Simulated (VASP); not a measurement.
# MgH16Cl2O8 in VASP: further runs

Runs on MgH16Cl2O8. Level: PBE+D3(BJ). Tasks: single point.

Program: VASP 6.6.1. These are calculated values, not measurements. Logs are shortened: lines on timing, memory, paths and dates and some standing lists are left out, and cuts for length are marked.

**1. The cell of the first run**

The cell holds a disordered packing, 27 atoms: a = 6.960 Å, b = 6.960 Å, c = 6.960 Å, α = 90.00°, β = 90.00°, γ = 90.00°.

**2. Single point, PBE+D3(BJ)**

The input, INCAR:

```
  PREC = Accurate
  ENCUT = 520
  EDIFF = 1E-6
  ISMEAR = -1
  SIGMA = 0.05
  LREAL = False
  LASPH = True
  NELM = 120
  ALGO = Normal
  ISIF = 2
  LWAVE = False
  LCHARG = True
  GGA = PE
  IVDW = 12
  LELF = True
  LVHAR = True
  NBANDS = 59
  GGA_COMPAT = False
```

The input, KPOINTS:

```
Automatic mesh
0
Gamma
  1 1 1
```

The input, POSCAR:

```
MgH16Cl2O8
1.0
    6.9597210000      0.0000000000      0.0000000000
    0.0000000000      6.9597210000      0.0000000000
    0.0000000000      0.0000000000      6.9597210000
O H Mg Cl
8 16 1 2
Direct
    0.2678986701      0.2415614074      0.6186311204
    0.8932685664      0.0901903970      1.0229433048
    0.5478955263      0.8297315367      0.5248917306
    0.3639657394      0.8894753109      0.1752943832
    0.5611719205      0.5055375065      0.1722770209
    0.9373364248      0.6601414051      0.0941848100
    0.7871292542      0.2411447240      0.3334185379
    0.0958515435      0.5393750698      0.4167264751
    0.3920272091      0.2925835676      0.5826814035
    0.2912042020      0.1404654008      0.7105313561
    0.8290993274      0.1580523127      0.9161286781
    0.8337546864     -0.0378319763      1.0430159485
    0.5824946144      0.7227013842      0.6158867575
    0.6507875819      0.9179822007      0.5317310852
    0.2295638000      0.8984842927      0.1920048232
    0.4031770814      0.8923633577      0.3063484872
    0.5358979189      0.4749328314      0.0408637070
    0.4799905054      0.6164183880      0.1952377114
    0.8120296776      0.5917622273      0.1268297968
    0.9554549672      0.6021793115     -0.0309064113
    0.6764638985      0.3221106133      0.2996671849
    0.8203058715      0.1697912890      0.2107843116
    0.0869575088      0.6685756512      0.4889994872
    0.0644853436      0.5878252878      0.2831866392
    0.9767345559      0.2858016866      0.5469759492
    0.7347708335      0.3989815109      0.7525876396
   -0.0012069449      0.9330546440      0.5972796898
```

Potentials or basis: VASP PAW PBE potentials, release 64 (O, H, Mg, Cl).

Launch:

```sh
$ cat potpaw_PBE.64/O/POTCAR potpaw_PBE.64/H/POTCAR potpaw_PBE.64/Mg/POTCAR potpaw_PBE.64/Cl/POTCAR > POTCAR
$ mpirun -np 1 vasp_gam > vasp.out
```

OUTCAR:

```text
PREC = Accurate
   ENCUT = 520
   EDIFF = 1E-6
   ISMEAR = -1
   LREAL = False
   LASPH = True
   NELM = 120
   ISIF = 2
   GGA = PE
   IVDW = 12
 IVDW          = 12

 ion  position               nearest neighbor table
   1  0.268  0.242  0.619-  10 0.96   9 0.97  25 2.11
   2  0.893  0.090  0.023-  11 0.99  12 0.99
   3  0.548  0.830  0.525-  14 0.94  13 1.01
   4  0.364  0.889  0.175-  15 0.94  16 0.95
   5  0.561  0.506  0.172-  17 0.96  18 0.97
   6  0.937  0.660  0.094-  20 0.97  19 1.02
   7  0.787  0.241  0.333-  21 0.98  22 1.01  25 2.01
   8  0.096  0.539  0.417-  24 1.01  23 1.03  25 2.15
   9  0.392  0.293  0.583-   1 0.97
  10  0.291  0.140  0.711-   1 0.96
  11  0.829  0.158  0.916-   2 0.99
  12  0.834  0.962  0.043-   2 0.99
  13  0.582  0.723  0.616-   3 1.01
  14  0.651  0.918  0.532-   3 0.94
[... 8 lines left out ...]
  23  0.087  0.669  0.489-   8 1.03
  24  0.064  0.588  0.283-   8 1.01
  25  0.977  0.286  0.547-   7 2.01   1 2.11   8 2.15  26 2.35  27 2.48
  26  0.735  0.399  0.753-  25 2.35
  27  0.999  0.933  0.597-  25 2.48

  LATTYP: Found a simple cubic cell.
 ALAT       =     6.9597210000

  Lattice vectors:

 A1 = (   6.9597210000,   0.0000000000,   0.0000000000)
 A2 = (   0.0000000000,   6.9597210000,   0.0000000000)
 A3 = (   0.0000000000,   0.0000000000,   6.9597210000)

Analysis of symmetry for initial positions (statically):
=====================================================================
 Subroutine PRICEL returns:
 Original cell was already a primitive cell.

 Routine SETGRP: Setting up the symmetry group for a
 simple cubic supercell.

 Subroutine GETGRP returns: Found  1 space group operations
 (whereof  1 operations were pure point group operations)
 out of a pool of 48 trial point group operations.

The static configuration has the point symmetry C_1 .

Analysis of symmetry for dynamics (positions and initial velocities):
=====================================================================
 Subroutine PRICEL returns:
 Original cell was already a primitive cell.

 Routine SETGRP: Setting up the symmetry group for a
 simple cubic supercell.

 Subroutine GETGRP returns: Found  1 space group operations
 (whereof  1 operations were pure point group operations)
 out of a pool of 48 trial point group operations.

The dynamic configuration has the point symmetry C_1 .

 Subroutine INISYM returns: Found  1 space group operations
 (whereof  1 operations are pure point group operations),
 and found     1 'primitive' translations

----------------------------------------------------------------------------------------

                                     Primitive cell

  volume of cell :     337.1130

  direct lattice vectors                    reciprocal lattice vectors
     6.959721000  0.000000000  0.000000000     0.143683921  0.000000000  0.000000000
     0.000000000  6.959721000  0.000000000     0.000000000  0.143683921  0.000000000
     0.000000000  0.000000000  6.959721000     0.000000000  0.000000000  0.143683921

  length of vectors
     6.959721000  6.959721000  6.959721000     0.143683921  0.143683921  0.143683921

  position of ions in fractional coordinates (direct lattice)
     0.267898670  0.241561407  0.618631120
     0.893268566  0.090190397  0.022943305
     0.547895526  0.829731537  0.524891731
     0.363965739  0.889475311  0.175294383
     0.561171921  0.505537506  0.172277021
     0.937336425  0.660141405  0.094184810
[... 19 lines left out ...]
     0.734770834  0.398981511  0.752587640
     0.998793055  0.933054644  0.597279690

  ion indices of the primitive-cell ions
   primitive index   ion index
                 1           1
                 2           2
                 3           3
                 4           4
                 5           5
                 6           6
[... 19 lines left out ...]
                26          26
                27          27

----------------------------------------------------------------------------------------

 KPOINTS: Automatic mesh

Automatic generation of k-mesh.
 Grid dimensions read from file:
 generate k-points for:    1    1    1

 Generating k-lattice:

  Cartesian coordinates                     Fractional coordinates (reciprocal lattice)
     0.143683921  0.000000000  0.000000000     1.000000000  0.000000000  0.000000000
     0.000000000  0.143683921  0.000000000     0.000000000  1.000000000  0.000000000
     0.000000000  0.000000000  0.143683921     0.000000000  0.000000000  1.000000000

  Length of vectors
     0.143683921  0.143683921  0.143683921

  Shift w.r.t. Gamma in fractional coordinates (k-lattice)
     0.000000000  0.000000000  0.000000000

 Subroutine IBZKPT returns following result:
 ===========================================

 Found      1 irreducible k-points:

 Following reciprocal coordinates:
            Coordinates               Weight
  0.000000  0.000000  0.000000      1.000000
   k-points           NKPTS =      1   k-points in BZ     NKDIM =      1   number of bands    NBANDS=     59
   number of dos      NEDOS =    301   number of ions     NIONS =     27
   total plane-waves  NPLWV = 157464
   dimension x,y,z NGX =    54 NGY =   54 NGZ =   54
   dimension x,y,z NGXF=   108 NGYF=  108 NGZF=  108
   ions per type =               8  16   1   2
   NGX,Y,Z   is equivalent  to a cutoff of  12.90, 12.90, 12.90 a.u.
   NGXF,Y,Z  is equivalent  to a cutoff of  25.80, 25.80, 25.80 a.u.
 SYSTEM =  unknown system
   PREC   = accura    normal or accurate (medium, high low for compatibility)
   ISTART =      0    job   : 0-new  1-cont  2-samecut
   ICHARG =      2    charge: 1-file 2-atom 10-const
   ISPIN  =      1    spin polarized calculation?
   LNONCOLLINEAR =      F non collinear calculations
   LSORBIT =      F    spin-orbit coupling
   LASPH  =      T    aspherical Exc in radial PAW
   ENCUT  =  520.0 eV  38.22 Ry    6.18 a.u.  12.94 12.94 12.94*2*pi/ulx,y,z
   NELM   =    120;   NELMIN=  2; NELMDL= -5     # of ELM steps
   EDIFF  = 0.1E-05   stopping-criterion for ELM
   LREAL  =      F    real-space projection
   EDIFFG = 0.1E-04   stopping-criterion for IOM
   NSW    =      0    number of steps for IOM
   IBRION =     -1    ionic relax: 0-MD 1-quasi-New 2-CG
   NFREE  =      0    steps in history (QN), initial steepest desc. (CG)
   ISIF   =      2    stress and relaxation
   ISYM   =      2    0-nonsym 1-usesym 2-fastsym
   POTIM  = 0.5000    time-step for ionic-motion
   TEBEG  =    0.0;   TEEND  =   0.0 temperature during run
   PSTRESS=    0.0 pullay stress
   NELECT =      80.0000    total number of electrons
   NUPDOWN=      -1.0000    fix difference up-down
   EMIN   =  10.00;   EMAX   =-10.00  energy-range for DOS
   EFERMI =   0.00;   METHOD = LEGACY
   ISMEAR =    -1;   SIGMA  =   0.05  broadening in eV -4-tet -1-fermi 0-gaus
   EFERMI_NEDOS =   21; number of points for ismear=-14 and -15
   IALGO  =     38    algorithm
   IMIX   =      4    mixing-type and parameters
     AMIX     =   0.40;   BMIX     =  1.00
     AMIX_MAG =   1.60;   BMIX_MAG =  1.00
  volume/ion in A,a.u.               =      12.49        84.26
  Fermi-wavevector in a.u.,A,eV,Ry     =   1.013553  1.915337 13.977116  1.027289
  Thomas-Fermi vector in A             =   2.146728
   LORBIT       =      0    0 simple, 1 ext, 2 COOP (PROOUT), +10 PAW based schemes
   GGA     = PE    functional components
   LHFCALC =     F    Hartree Fock is set to
   AEXX    =    0.0000 exact exchange contribution
   IVDW    =    12    specifies the selected vdW correction
   LEPSILON=     F    determine dielectric tensor
   LRPA    =     F    only Hartree local field effects (RPA)
 non-spin polarized calculation
  energy-cutoff  :      520.00
  volume of cell :      337.11
 maximum number of plane-waves:      4523
 NGX is ok and might be reduce to    50

 number of electron      80.0000000 magnetization

 Free energy of the ion-electron system (eV)
  ---------------------------------------------------
  ext. energy  EPLUGINS =         0.00000000
  ---------------------------------------------------
  free energy    TOTEN  =      -127.50836648 eV

  energy without entropy =     -127.50836648  energy(sigma->0) =     -127.50836648

 E-fermi :  -1.4138     XC(G=0):  -6.7797

 val. band max:       -2.6705295384   @ k =   0.0000   0.0000   0.0000
 cond. band min:       1.4411140240   @ k =   0.0000   0.0000   0.0000
 fundamental gap:      4.1116435624
 Fermi energy:        -1.4137941385

 k-point     1 :       0.0000    0.0000    0.0000
  band No.  band energies     occupation
      1     -22.7442      2.00000
      2     -22.5223      2.00000
      3     -22.0220      2.00000
      4     -21.9361      2.00000
      5     -21.7204      2.00000
      6     -21.3632      2.00000
[... 44 lines left out ...]
     51       6.4561      0.00000
     52       6.5577      0.00000
 [bands above 52 left out]

------------------------ aborting loop because EDIFF is reached ----------------------------------------

 Edisp (eV)   -1.25250

 E8    (eV) :    -0.3205

  FORCE on cell =-STRESS in cart. coord.  units (eV):
  Direction    XX          YY          ZZ          XY          YZ          ZX
  --------------------------------------------------------------------------------------
  -------------------------------------------------------------------------------------
  Total       1.16353    -2.81337     4.12678     0.10075     2.94154     0.42762
  in kB       5.52985   -13.37096    19.61309     0.47883    13.98008     2.03232
  external pressure =        3.92 kB  Pullay stress =        0.00 kB

 VOLUME and BASIS-vectors are now :
 -----------------------------------------------------------------------------
  energy-cutoff  :      520.00
  volume of cell :      337.11
      direct lattice vectors                 reciprocal lattice vectors
     6.959721000  0.000000000  0.000000000     0.143683921  0.000000000  0.000000000
     0.000000000  6.959721000  0.000000000     0.000000000  0.143683921  0.000000000
     0.000000000  0.000000000  6.959721000     0.000000000  0.000000000  0.143683921

 POSITION                                       TOTAL-FORCE (eV/Angst)
 -----------------------------------------------------------------------------------
      1.86450      1.68120      4.30550        -0.266499      0.466107      0.062066
      6.21690      0.62770      0.15968        -0.322668     -0.705452      0.426956
      3.81320      5.77470      3.65310        -1.199670     -1.985066      0.782200
      2.53310      6.19050      1.22000         0.803527     -0.300103     -1.169760
      3.90560      3.51840      1.19900         0.366890     -0.028147      0.561464
      6.52360      4.59440      0.65550        -1.341313     -0.562268      0.328112
[... 19 lines left out ...]
      5.11380      2.77680      5.23780        -0.146925      0.234076      0.186059
      6.95132      6.49380      4.15690        -0.237803      0.070200      0.068374
 -----------------------------------------------------------------------------------
    total drift:                               -0.000938      0.000450      0.001822

  FREE ENERGIE OF THE ION-ELECTRON SYSTEM (eV)
  ---------------------------------------------------
  free  energy   TOTEN  =      -128.7608628488 eV

  energy  without entropy=     -128.7608628487  energy(sigma->0) =     -128.76086285
```

It took 64 s on 1 thread of AMD EPYC (Zen 3), shared host; peak memory 0.35 GiB.

What came out:

* Free energy: -128.7609 eV
* Pressure: 0.4 GPa
* Largest force: 2.448 eV/Å
* Dispersion energy per atom: -0.046 eV

Forces on the atoms (eV/Å):
```
O   -0.266  0.466  0.062
O   -0.323 -0.705  0.427
O   -1.200 -1.985  0.782
O    0.804 -0.300 -1.170
O    0.367 -0.028  0.561
O   -1.341 -0.562  0.328
O   -0.182 -0.225  0.501
O   -0.058  1.381  0.526
H    0.202  0.346 -0.062
H    0.041 -0.597  0.130
H   -0.097 -0.295  0.143
H    0.504  0.382 -0.668
H   -0.209  1.065 -0.983
H    1.567  0.880  0.139
H   -1.788  0.137 -0.372
H    1.000 -0.046  1.565
H   -0.068 -0.469 -1.059
H   -0.405  0.761  0.347
H    0.640  0.787  0.242
H    0.431  0.092 -0.637
H    0.113  0.279  0.049
H    0.314  0.224 -0.131
H    0.034 -1.254 -0.388
H   -0.208 -0.627  0.297
Mg   0.515 -0.009 -0.885
Cl  -0.147  0.234  0.186
Cl  -0.238  0.070  0.068
```

Stress tensor (GPa, compression positive):
```
 0.55  0.05  0.20
 0.05 -1.34  1.40
 0.20  1.40  1.96
```

Caveat: the k points lie up to 0.90 Å⁻¹ apart, too coarse for converged energies, forces and pressures; the atoms stand as in a frame of molecular dynamics.

**3. Single point, PBE+D3(BJ)**

The input, INCAR:

```
SYSTEM = MgH16Cl2O8
PREC     = Accurate       ! precision mode
ENCUT    = 520            ! plane-wave cutoff, eV
EDIFF    = 1E-6           ! SCF threshold, eV
ISMEAR   = -1             ! smearing method
SIGMA    = 0.05           ! smearing width, eV
LREAL    = .FALSE.        ! projectors in reciprocal space
LASPH    = .TRUE.         ! aspherical terms in the spheres
NELM     = 120            ! most SCF steps
ALGO     = Normal         ! electronic algorithm
ISIF     = 2              ! what is computed and relaxed
LWAVE    = .FALSE.        ! write WAVECAR
LCHARG   = .TRUE.         ! write CHGCAR
GGA      = PE             ! functional
IVDW     = 12             ! dispersion correction
LELF     = .TRUE.         ! ELF
LVHAR    = .TRUE.       
NBANDS   = 59             ! bands
GGA_COMPAT= .FALSE.
```

The input, KPOINTS:

```
Automatic mesh
0
G
  1 1 1
  0 0 0
```

The input, POSCAR:

```
MgH16Cl2O8
1.0
    6.9561890000      0.0000000000      0.0000000000
    0.0000000000      6.9561890000      0.0000000000
    0.0000000000      0.0000000000      6.9561890000
O H Mg Cl
8 16 1 2
Direct
    0.3071078144      0.2655189501      0.6773536487
    0.8748468450      0.0995660124      1.0455150083
    0.5301897346      0.9182901730      0.5931839977
    0.3128724651      0.8972297906      0.1904059824
    0.5103369101      0.5373488271      0.1701506385
    0.9250179948      0.6512330243      0.1084070602
    0.7963412150      0.2367100721      0.3545332078
    0.0944195162      0.5335536455      0.4378690688
    0.4072632299      0.3587740356      0.6793087422
    0.3827958096      0.1460713618      0.6902198891
    0.8104437645      0.1797967249      0.9458052390
    0.9074365288     -0.0278457069      0.9873653519
    0.6050008129      0.7975056457      0.6098022926
    0.5458017314      0.9496866747      0.4599213736
    0.2078724428      0.9076234128      0.0936001020
    0.2373713538      0.9220134761      0.3147125531
    0.5029909337      0.5039828561      0.0315546343
    0.4006935407      0.6203109202      0.1889396622
    0.7940267293      0.6546831893      0.1595701324
    0.9096647604      0.5440191461      0.0132543840
    0.7031436322      0.3366786038      0.3263424844
    0.8173297189      0.1685118101      0.2223918873
    0.0831777285      0.6564370232      0.5107969321
    0.0297145463      0.5617156176      0.3131887302
    1.0202425495      0.2803834111      0.5543840169
    0.7582887699      0.4147242118      0.7611926588
    0.0602341311      0.9449283221      0.5494100290
```

Potentials or basis: VASP PAW PBE potentials, release 64 (O, H, Mg, Cl).

Launch:

```sh
$ cat potpaw_PBE.64/O/POTCAR potpaw_PBE.64/H/POTCAR potpaw_PBE.64/Mg/POTCAR potpaw_PBE.64/Cl/POTCAR > POTCAR
$ mpirun -np 1 vasp_gam > vasp.out
```

Run time: 36 s. Hardware: 1 thread of Intel Xeon 8481C, shared host; peak memory 0.38 GiB.

The run converged. Its results:

```
Free energy                : -128.5988 eV
Pressure                   : -0.5 GPa
Largest force              : 1.976 eV/Å
Dispersion energy per atom : -0.046 eV
```

Forces on the atoms (eV/Å):
```
O   -0.603 -0.888  0.085
O    0.375 -1.056 -1.628
O    0.438 -1.075  0.918
O   -1.426  0.195  0.405
O    0.765 -0.899 -1.007
O   -0.063 -0.689 -0.287
O    0.205  0.008 -0.073
O    0.019 -0.016  0.310
H    0.761  1.178 -0.119
H   -0.454 -0.315 -0.167
H    0.268 -0.263 -0.032
H   -0.552  0.835  0.538
H   -0.490  0.937  0.022
H    0.181  0.264 -0.793
H    0.863 -0.061  0.574
H    0.677 -0.276 -1.013
H    0.222  0.080  0.825
H   -0.492  0.890  0.328
H   -0.392  0.209  0.030
H    0.154  0.691  0.127
H   -0.339  0.302  0.127
H    0.157  0.033  1.017
H    0.118 -0.296 -0.299
H    0.071  0.230 -0.247
Mg  -0.278  0.012 -0.171
Cl   0.161  0.021  0.141
Cl  -0.346 -0.050  0.391
```

Stress tensor (GPa, compression positive):
```
-1.05  0.75 -0.82
 0.75 -0.31 -0.05
-0.82 -0.05 -0.26
```

Levels at points of the mesh, in eV from the Fermi level:
```tsv
k point	band 36	band 37	band 38	band 39	band 40	band 41	band 42	band 43	band 44	band 45
(0.00, 0.00, 0.00)	-1.98	-1.87	-1.69	-1.63	-1.19	2.97	5.41	5.91	6.21	6.37
```

Caveat: the k points lie up to 0.90 Å⁻¹ apart, too coarse for converged energies, forces and pressures.

(Continued in part 2 of 2.)
